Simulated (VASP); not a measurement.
# TaRe (Cmmm) in VASP: single point with LDA

Aim: the single point of TaRe with LDA.

All numbers are computed with VASP 6.6.1; they aren't measurements. Logs are shortened: lines on timing, memory, paths and dates and some standing lists are left out, and cuts for length are marked.

**1. The cell of the first run**

The structure is orthorhombic, space group Cmmm (No. 65). The conventional cell has a = 3.193 Å, b = 4.579 Å, c = 4.444 Å, α = 90.00°, β = 90.00°, γ = 90.00°. Ta (site symmetry mmm) has 8 Re at 2.74 to 3.19 Å and 6 Ta at 2.79 to 3.19 Å within 3.6 Å. Within 3.6 Å of Re (site symmetry mmm) lie 8 Ta at 2.74 to 3.19 Å and 6 Re at 2.79 to 3.19 Å.

**2. Single point, LDA**

File POSCAR:

```
TaRe
1.0
    1.5963330000     -2.2893160000      0.0000000000
    1.5963330000      2.2893160000      0.0000000000
    0.0000000000      0.0000000000      4.4440930000
Ta Re
1 1
Direct
    0.5000000000      0.5000000000      0.5000000000
    0.0000000000      0.0000000000      0.0000000000
```

File INCAR.step1:

```
SYSTEM = TaRe
PREC = Accurate ; ENCUT = 520
EDIFF = 1E-6 ; ISMEAR = -1
SIGMA = 0.05 ; LREAL = .False.
LASPH = .True. ; NELM = 120
ALGO = Normal ; ISIF = 2
LWAVE = .False. ; LCHARG = .True.
LMAXMIX = 4 ; NBANDS = 16
GGA_COMPAT = .False. ; NEDOS = 2001
LORBIT = 11
```

File KPOINTS.step1:

```
regular mesh
0
Gamma
  10 10 6
  0 0 0
```

File INCAR.step2:

```
SYSTEM = TaRe
PREC = Accurate ; ENCUT = 520
EDIFF = 1E-6 ; ISMEAR = -5
SIGMA = 0.05 ; LREAL = .False.
LASPH = .True. ; NELM = 120
ALGO = Normal ; ISIF = 2
LWAVE = .False. ; LCHARG = .False.
LMAXMIX = 4 ; LORBIT = 10
NBANDS = 16 ; NEDOS = 2001
ICHARG = 11 ; GGA_COMPAT = .False.
```

File KPOINTS.step2:

```
regular mesh
0
Gamma
  15 15 9
  0 0 0
```

Potentials or basis: VASP PAW LDA potentials, release 64 (Ta_pv, Re).

The run is started by

```sh
$ cat potpaw_LDA.64/Ta_pv/POTCAR potpaw_LDA.64/Re/POTCAR > POTCAR
$ cp INCAR.step1 INCAR
$ cp KPOINTS.step1 KPOINTS
$ mpirun -np 1 vasp_std > vasp.out
$ cp INCAR.step2 INCAR
$ cp KPOINTS.step2 KPOINTS
$ mpirun -np 1 vasp_std > vasp.out
```

OUTCAR:

```text
SYSTEM = TaRe
   PREC = Accurate
   ENCUT = 520
   EDIFF = 1E-6
   ISMEAR = -5
   LREAL = .False.
   LASPH = .True.
   NELM = 120
   ISIF = 2
   LORBIT = 10
   ICHARG = 11

 ion  position               nearest neighbor table
   1  0.500  0.500  0.500-   2 2.74   2 2.74   2 2.74   2 2.74   2 3.19   2 3.19   2 3.19   2 3.19

   2  0.000  0.000  0.000-   1 2.74   1 2.74   1 2.74   1 2.74   1 3.19   1 3.19   1 3.19   1 3.19

  LATTYP: Found a base centered orthorhombic cell.
 ALAT       =     3.1926660000
 B/A-ratio  =     1.4341092993
 C/A-ratio  =     1.3919692821

  Lattice vectors:

 A1 = (   1.5963330000,  -2.2893160000,   0.0000000000)
 A2 = (   1.5963330000,   2.2893160000,   0.0000000000)
 A3 = (   0.0000000000,   0.0000000000,   4.4440930000)

Analysis of symmetry for initial positions (statically):
=====================================================================
 Subroutine PRICEL returns:
 Original cell was already a primitive cell.

 Routine SETGRP: Setting up the symmetry group for a
 base centered orthorhombic supercell.

 Subroutine GETGRP returns: Found  8 space group operations
 (whereof  8 operations were pure point group operations)
 out of a pool of  8 trial point group operations.

The static configuration has the point symmetry D_2h.

Analysis of symmetry for dynamics (positions and initial velocities):
=====================================================================
 Subroutine PRICEL returns:
 Original cell was already a primitive cell.

 Routine SETGRP: Setting up the symmetry group for a
 base centered orthorhombic supercell.

 Subroutine GETGRP returns: Found  8 space group operations
 (whereof  8 operations were pure point group operations)
 out of a pool of  8 trial point group operations.

The dynamic configuration has the point symmetry D_2h.

 Subroutine INISYM returns: Found  8 space group operations
 (whereof  8 operations are pure point group operations),
 and found     1 'primitive' translations

----------------------------------------------------------------------------------------

                                     Primitive cell

  volume of cell :      32.4820

  direct lattice vectors                    reciprocal lattice vectors
     1.596333000 -2.289316000  0.000000000     0.313217856 -0.218405847  0.000000000
     1.596333000  2.289316000  0.000000000     0.313217856  0.218405847  0.000000000
     0.000000000  0.000000000  4.444093000     0.000000000  0.000000000  0.225017793

  length of vectors
     2.790922212  2.790922212  4.444093000     0.381846225  0.381846225  0.225017793

  position of ions in fractional coordinates (direct lattice)
     0.500000000  0.500000000  0.500000000
     0.000000000  0.000000000  0.000000000

  ion indices of the primitive-cell ions
   primitive index   ion index
                 1           1
                 2           2

----------------------------------------------------------------------------------------

 KPOINTS: regular mesh

Automatic generation of k-mesh.
 Grid dimensions read from file:
 generate k-points for:   15   15    9

 Generating k-lattice:

  Cartesian coordinates                     Fractional coordinates (reciprocal lattice)
     0.020881190 -0.014560390  0.000000000     0.066666667  0.000000000  0.000000000
     0.020881190  0.014560390  0.000000000     0.000000000  0.066666667  0.000000000
     0.000000000  0.000000000  0.025001977     0.000000000  0.000000000  0.111111111

  Length of vectors
     0.025456415  0.025456415  0.025001977

  Shift w.r.t. Gamma in fractional coordinates (k-lattice)
     0.000000000  0.000000000  0.000000000

 TETIRR: Found   3044 inequivalent tetrahedra from    12150

 Subroutine IBZKPT returns following result:
 ===========================================

 Found    320 irreducible k-points:

 Following reciprocal coordinates:
            Coordinates               Weight
  0.000000  0.000000  0.000000      1.000000
  0.066667  0.000000  0.000000      4.000000
  0.133333  0.000000  0.000000      4.000000
  0.200000  0.000000  0.000000      4.000000
  0.266667  0.000000  0.000000      4.000000
  0.333333 -0.000000  0.000000      4.000000
[... 16 lines left out ...]
  0.133333  0.133333  0.000000      2.000000
  0.200000  0.133333  0.000000      4.000000
 [... further k-points ...]
   k-points           NKPTS =    320   k-points in BZ     NKDIM =    320   number of bands    NBANDS=     16
   number of dos      NEDOS =   2001   number of ions     NIONS =      2
   total plane-waves  NPLWV =  20736
   dimension x,y,z NGX =    24 NGY =   24 NGZ =   36
   dimension x,y,z NGXF=    48 NGYF=   48 NGZF=   72
   ions per type =               1   1
   NGX,Y,Z   is equivalent  to a cutoff of  14.30, 14.30, 13.47 a.u.
   NGXF,Y,Z  is equivalent  to a cutoff of  28.59, 28.59, 26.93 a.u.
 SYSTEM =  TaRe
   PREC   = accura    normal or accurate (medium, high low for compatibility)
   ISTART =      0    job   : 0-new  1-cont  2-samecut
   ICHARG =     11    charge: 1-file 2-atom 10-const
   ISPIN  =      1    spin polarized calculation?
   LNONCOLLINEAR =      F non collinear calculations
   LSORBIT =      F    spin-orbit coupling
   LASPH  =      T    aspherical Exc in radial PAW
   ENCUT  =  520.0 eV  38.22 Ry    6.18 a.u.   5.19  5.19  8.26*2*pi/ulx,y,z
   NELM   =    120;   NELMIN=  2; NELMDL=  0     # of ELM steps
   EDIFF  = 0.1E-05   stopping-criterion for ELM
   LREAL  =      F    real-space projection
   EDIFFG = 0.1E-04   stopping-criterion for IOM
   NSW    =      0    number of steps for IOM
   IBRION =     -1    ionic relax: 0-MD 1-quasi-New 2-CG
   NFREE  =      0    steps in history (QN), initial steepest desc. (CG)
   ISIF   =      2    stress and relaxation
   ISYM   =      2    0-nonsym 1-usesym 2-fastsym
   POTIM  = 0.5000    time-step for ionic-motion
   TEBEG  =    0.0;   TEEND  =   0.0 temperature during run
   PSTRESS=    0.0 pullay stress
   NELECT =      18.0000    total number of electrons
   NUPDOWN=      -1.0000    fix difference up-down
   EMIN   =  10.00;   EMAX   =-10.00  energy-range for DOS
   EFERMI =   0.00;   METHOD = LEGACY
   ISMEAR =    -5;   SIGMA  =   0.05  broadening in eV -4-tet -1-fermi 0-gaus
   EFERMI_NEDOS =   21; number of points for ismear=-14 and -15
   IALGO  =     38    algorithm
   IMIX   =      4    mixing-type and parameters
     AMIX     =   0.40;   BMIX     =  1.00
     AMIX_MAG =   1.60;   BMIX_MAG =  1.00
  volume/ion in A,a.u.               =      16.24       109.60
  Fermi-wavevector in a.u.,A,eV,Ry     =   1.344678  2.541072 24.601485  1.808158
  Thomas-Fermi vector in A             =   2.472652
   LORBIT       =     10    0 simple, 1 ext, 2 COOP (PROOUT), +10 PAW based schemes
   GGA     = CA    functional components
   LHFCALC =     F    Hartree Fock is set to
   AEXX    =    0.0000 exact exchange contribution
   IVDW    =     0    specifies the selected vdW correction
   LEPSILON=     F    determine dielectric tensor
   LRPA    =     F    only Hartree local field effects (RPA)
 non-spin polarized calculation
 Fermi weights with tetrahedron method with Bloechl corrections
  energy-cutoff  :      520.00
  volume of cell :       32.48
 maximum number of plane-waves:       888
 NGX is ok and might be reduce to    24

 number of electron      18.0000000 magnetization

 Free energy of the ion-electron system (eV)
  ---------------------------------------------------
  ext. energy  EPLUGINS =         0.00000000
  ---------------------------------------------------
  free energy    TOTEN  =       -26.93098401 eV

  energy without entropy =      -26.93098401  energy(sigma->0) =      -26.93098401

 E-fermi :   7.0903     XC(G=0): -13.3275

 val. band max:        7.3191669031   @ k =   0.4667  -0.0000   0.4444
 cond. band min:       6.8560959778   @ k =   0.1333   0.1333   0.0000
 fundamental gap:     -0.4630709253
 Fermi energy:         7.0903438271

 k-point     1 :       0.0000    0.0000    0.0000
  band No.  band energies     occupation
      1     -27.0866      2.00000
      2     -26.5085      2.00000
      3     -26.3147      2.00000
      4      -2.2317      2.00000
      5       1.1009      2.00000
      6       3.4862      2.00000
[... 8 lines left out ...]
     15      13.6496      0.00000
     16      18.4552      0.00000

 k-point     2 :       0.0667    0.0000    0.0000
  band No.  band energies     occupation
      1     -27.0818      2.00000
      2     -26.5376      2.00000
      3     -26.3403      2.00000
      4      -2.0756      2.00000
      5       1.2485      2.00000
      6       3.5200      2.00000
[... 8 lines left out ...]
     15      13.8772      0.00000
     16      18.2087      0.00000

 k-point     3 :       0.1333    0.0000    0.0000
  band No.  band energies     occupation
      1     -27.0684      2.00000
      2     -26.6464      2.00000
      3     -26.3841      2.00000
      4      -1.6240      2.00000
      5       1.6609      2.00000
      6       3.5989      2.00000
[... 8 lines left out ...]
     15      14.5920      0.00000
     16      17.5558      0.00000

 k-point     4 :       0.2000    0.0000    0.0000
  band No.  band energies     occupation
      1     -27.0485      2.00000
      2     -26.8361      2.00000
      3     -26.4138      2.00000
      4      -0.9262      2.00000
      5       2.2336      2.00000
      6       3.6919      2.00000
[... 8 lines left out ...]
     15      15.7199      0.00000
     16      16.6582      0.00000

 k-point     5 :       0.2667    0.0000    0.0000
  band No.  band energies     occupation
      1     -27.0606      2.00000
      2     -27.0255      2.00000
      3     -26.4340      2.00000
      4      -0.0650      2.00000
      5       2.7244      2.00000
      6       3.8998      2.00000
[... 8 lines left out ...]
     15      15.7615      0.00000
     16      17.0810      0.00000

 k-point     6 :       0.3333   -0.0000    0.0000
  band No.  band energies     occupation
      1     -27.2724      2.00000
      2     -27.0035      2.00000
      3     -26.4492      2.00000
      4       0.8330      2.00000
      5       2.8805      2.00000
      6       4.2116      2.00000
[... 8 lines left out ...]
     15      15.2418      0.00000
     16      18.3735      0.00000
[... 267 lines left out ...]
 k-point    21 :      -0.1333    0.0667    0.0000
  band No.  band energies     occupation
      1     -27.0636      2.00000
      2     -26.6094      2.00000
      3     -26.4263      2.00000
      4      -1.6823      2.00000
      5       1.5614      2.00000
      6       3.8663      2.00000
[... 8 lines left out ...]
     15      13.9471      0.00000
     16      18.0394      0.00000

 k-point    22 :      -0.0667    0.0667    0.0000
  band No.  band energies     occupation
      1     -27.0771      2.00000
      2     -26.5313      2.00000
      3     -26.3752      2.00000
      4      -2.0286      2.00000
      5       1.2688      2.00000
      6       3.6767      2.00000
[... 8 lines left out ...]
     15      13.5987      0.00000
     16      18.3497      0.00000

 k-point    23 :       0.1333    0.1333    0.0000
  band No.  band energies     occupation
      1     -27.0500      2.00000
      2     -26.7770      2.00000
      3     -26.5244      2.00000
      4      -0.6596      2.00000
      5       2.6078      2.00000
      6       3.4271      2.00000
[... 8 lines left out ...]
     15      15.8975      0.00000
     16      16.2175      0.00000

 k-point    24 :       0.2000    0.1333    0.0000
  band No.  band energies     occupation
      1     -27.0300      2.00000
      2     -26.9199      2.00000
      3     -26.6042      2.00000
      4       0.1415      2.00000
      5       3.1306      2.00000
      6       3.6393      2.00000
[... 8 lines left out ...]
     15      14.9897      0.00000
     16      17.2507      0.00000

 [... further k-points ...]

------------------------ aborting loop because EDIFF is reached ----------------------------------------

  FORCE on cell =-STRESS in cart. coord.  units (eV):
  Direction    XX          YY          ZZ          XY          YZ          ZX
  --------------------------------------------------------------------------------------
  -------------------------------------------------------------------------------------
  Total       -2.3032229     -2.1428644     -1.9485157      0.0000000      0.0000000      0.0000000
  in kB     -113.6067602   -105.6970608    -96.1107868      0.0000000      0.0000000      0.0000000
  external PRESSURE =    -105.1382026 kB  Pullay stress =       0.0000000 kB

 VOLUME and BASIS-vectors are now :
 -----------------------------------------------------------------------------
  energy-cutoff  :      520.00
  volume of cell :       32.48
      direct lattice vectors                 reciprocal lattice vectors
     1.596333000 -2.289316000  0.000000000     0.313217856 -0.218405847  0.000000000
     1.596333000  2.289316000  0.000000000     0.313217856  0.218405847  0.000000000
     0.000000000  0.000000000  4.444093000     0.000000000  0.000000000  0.225017793

 POSITION                                       TOTAL-FORCE (eV/Angst)
 -----------------------------------------------------------------------------------
      1.59633      0.00000      2.22205         0.000000      0.000000      0.000000
      0.00000      0.00000      0.00000        -0.000000      0.000000      0.000000
 -----------------------------------------------------------------------------------
    total drift:                                0.000000      0.000000     -0.000000

  FREE ENERGIE OF THE ION-ELECTRON SYSTEM (eV)
  ---------------------------------------------------
  free  energy   TOTEN  =       -26.9309840138 eV

  energy  without entropy=      -26.9309840138  energy(sigma->0) =      -26.93098401

 total charge

# of ion       s       p       d       tot
------------------------------------------
    1        0.373   6.217   2.449   9.039
    2        0.602   0.600   4.791   5.993
--------------------------------------------------
tot          0.975   6.817   7.240  15.032
```

Wall time 2.3 min (1 thread of Intel Xeon 8481C, shared host); peak memory 0.3 GiB.

What came out:

```
Valence electrons inside the program's atomic spheres : Ta 9.04; Re 5.99
```

Levels at points of the mesh, in eV from the Fermi level:
```tsv
k point	band 6	band 7	band 8	band 9	band 10	band 11	band 12	band 13
(0.00, 0.00, 0.00)	-3.60	-1.56	-1.28	-0.55	1.10	1.11	1.19	3.32
```

Caveat: spin-orbit coupling is left out, which moves the levels of the heavy elements.
